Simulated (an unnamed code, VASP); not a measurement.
# One calculation of HC12, two programs

File INCAR:

```
SYSTEM = HC12
PREC = Accurate
ENCUT = 520
EDIFF = 1E-6
ISMEAR = 0
SIGMA = 0.05
LREAL = Auto
LASPH = .True.
NELM = 100
ALGO = Normal
ISIF = 2
LWAVE = .False.
LCHARG = .False.
LDIPOL = .True.
IDIPOL = 3
DIPOL = 0.5 0.5 0.294
GGA = CA
NBANDS = 68
```

Contents of KPOINTS:

```
Automatic mesh
0
Gamma
  6 4 1
  0 0 0
```

File POSCAR:

```
HC12
1.0
    4.8892663280      0.0000000000      0.0000000000
   -2.4446331640      6.7739291692      0.0000000000
    0.0000000000      0.0000000000     22.7684096771
C H
24 2
Direct
    0.4020794403      0.3041588806      0.1756820110
    0.4020794403      0.8041588805      0.1756820110
    0.9020794403      0.3041588806      0.1756820110
    0.9020794403      0.8041588805      0.1756820110
    0.1630408159      0.3260816317      0.2059829668
    0.1630408159      0.8260816317      0.2059829668
    0.6630408159      0.3260816317      0.2059829668
    0.6630408159      0.8260816317      0.2059829668
    0.1846395683      0.3692791367      0.2666259491
    0.1846395683      0.8692791367      0.2666259491
    0.6846395683      0.3692791367      0.2666259491
    0.6846395683      0.8692791367      0.2666259491
    0.4461625696      0.3923265051      0.2960492075
    0.4461625696      0.8923265051      0.2960492075
    0.9461625696      0.3923265051      0.2960492075
    0.9461625696      0.8923265051      0.2960492075
    0.4715644646      0.4431294558      0.3591099590
    0.4715644646      0.9431294558      0.3591099590
    0.9715644646      0.4431294558      0.3591099590
    0.9715644646      0.9431294558      0.3591099590
    0.2327030006      0.4654044969      0.3851129614
    0.2327030006      0.9654044969      0.3851129614
    0.7327030006      0.4654044969      0.3851129614
    0.7327030006      0.9654044969      0.3851129614
    0.2327030006      0.8370293867      0.4470408703
    0.2327030006      1.0937796070      0.4470408703
```

Input for the unnamed code:

```yaml
crystal:
  lattice:
    - [4.889266328, 0.0, 0.0]
    - [-2.444633164, 6.7739291692, 0.0]
    - [0.0, 0.0, 22.7684096771]
  atoms:
    - { symbol: C, position: [0.4020794403, 0.3041588806, 0.175682011] }
    - { symbol: C, position: [0.4020794403, 0.8041588805, 0.175682011] }
    - { symbol: C, position: [0.9020794403, 0.3041588806, 0.175682011] }
    - { symbol: C, position: [0.9020794403, 0.8041588805, 0.175682011] }
    - { symbol: C, position: [0.1630408159, 0.3260816317, 0.2059829668] }
    - { symbol: C, position: [0.1630408159, 0.8260816317, 0.2059829668] }
    - { symbol: C, position: [0.6630408159, 0.3260816317, 0.2059829668] }
    - { symbol: C, position: [0.6630408159, 0.8260816317, 0.2059829668] }
    - { symbol: C, position: [0.1846395683, 0.3692791367, 0.2666259491] }
    - { symbol: C, position: [0.1846395683, 0.8692791367, 0.2666259491] }
    - { symbol: C, position: [0.6846395683, 0.3692791367, 0.2666259491] }
    - { symbol: C, position: [0.6846395683, 0.8692791367, 0.2666259491] }
    - { symbol: C, position: [0.4461625696, 0.3923265051, 0.2960492075] }
    - { symbol: C, position: [0.4461625696, 0.8923265051, 0.2960492075] }
    - { symbol: C, position: [0.9461625696, 0.3923265051, 0.2960492075] }
    - { symbol: C, position: [0.9461625696, 0.8923265051, 0.2960492075] }
    - { symbol: C, position: [0.4715644646, 0.4431294558, 0.359109959] }
    - { symbol: C, position: [0.4715644646, 0.9431294558, 0.359109959] }
    - { symbol: C, position: [0.9715644646, 0.4431294558, 0.359109959] }
    - { symbol: C, position: [0.9715644646, 0.9431294558, 0.359109959] }
    - { symbol: C, position: [0.2327030006, 0.4654044969, 0.3851129614] }
    - { symbol: C, position: [0.2327030006, 0.9654044969, 0.3851129614] }
    - { symbol: C, position: [0.7327030006, 0.4654044969, 0.3851129614] }
    - { symbol: C, position: [0.7327030006, 0.9654044969, 0.3851129614] }
    - { symbol: H, position: [0.2327030006, 0.8370293867, 0.4470408703] }
    - { symbol: H, position: [0.2327030006, 1.093779607, 0.4470408703] }
basis:
  ecutwfc: 420
kpoints:
  mp_grid: { grid: [6, 4, 1] }
hamiltonian:
  xc: lda
  pseudopotentials: { kind: paw, paw: { folder: soft_1 } }
scf:
  occupations: { method: gaussian, width: 0.05 }
output:
  forces: true
  eigenvalues: true
efield:
  axis: 3
  dipole_correction: true
  ramp_width: 0.04
```

Alike in both runs: task single point; functional LDA; k mesh 6 × 4 × 1; occupations gaussian, width 0.05 eV; no spin polarisation.

|  | VASP | unnamed code |
| --- | --- | --- |
| version | VASP 6.6.1 | unnamed code |
| potentials or method | VASP PAW LDA potentials, release 64 (C, H), cutoff 520 eV | scalar-relativistic, plane waves, PAW |
| valence electrons in the cell | 98 | 98 |

```csv
,VASP,unnamed code,unnamed code less VASP
gap on the k mesh at the Fermi level (eV),none,none,-
rms of the force components (eV/Å),1.451,1.455,+0.0039
```

LDA's correlation is that of Perdew and Zunger in VASP and of Perdew and Wang (1992) in the unnamed code. Atom by atom the forces differ by 0.023 eV/Å (rms over components). A gap of «none» marks a metal or a gap that the smearing closes.

Run times:

- unnamed code: 89 s of wall time on 2 threads of an Arm Neoverse N1, started by `dft run input.yaml --threads 2 --pin off --max-ram 6144MiB --backend cpu --events-out ev --progress --plain --runs-dir out`.

Each run was timed once on a shared host, so it is rough. A run may also have computed things that aren't shown. The unnamed code was a development build. These times show the scale of the cost.
